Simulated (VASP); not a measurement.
Al2Cu, 6 atoms in the cell. It takes space group Immm (No. 71, orthorhombic). The conventional cell has a = 3.974 Å, b = 4.075 Å, c = 5.763 Å, α = 90.00°, β = 90.00°, γ = 90.00°. Al (site symmetry mm2) has 4 Cu at 2.45 to 2.50 Å and 6 Al at 2.85 to 2.88 Å within 3.2 Å. Cu (site symmetry mmm) has 8 Al at 2.45 to 2.50 Å within 3.2 Å.  This cell differs from its parent crystal: uniaxial strain along a: -2.0 %.

| Item | Value |
| --- | --- |
| Program | VASP 6.6.1 |
| Task | single point |
| Functional | r2SCAN |
| Potentials or basis | VASP PAW PBE potentials, release 64 (Al, Cu) |
| Cutoff | 520 eV |
| k mesh | 10 × 10 × 6 |
| Occupations | gaussian, width 0.1 eV |
| Spin | no spin polarisation |
| Dipole correction | no |
| Further INCAR settings | ALGO = Normal; EDIFF = 1e-06; NBANDS = 26 |

Potentials or basis: VASP PAW PBE potentials, release 64 (Al, Cu).

Command:

```sh
$ cat potpaw_PBE.64/Al/POTCAR potpaw_PBE.64/Cu/POTCAR > POTCAR
$ cp INCAR.step1 INCAR
$ mpirun -np 1 vasp_std > vasp.out
$ cp INCAR.step2 INCAR
$ mpirun -np 1 vasp_std > vasp.out
```

Hardware: 1 thread of Intel(R) Xeon(R) Platinum 8259CL CPU @ 2.50GHz (Skylake/Cascade Lake) (shared host).

Question: Estimate the wall time of this run.

Answer: It took 19 min on 1 thread of Intel(R) Xeon(R) Platinum 8259CL CPU @ 2.50GHz (Skylake/Cascade Lake), on a shared host, peak memory 0.42 GiB. Counts: k points 144.
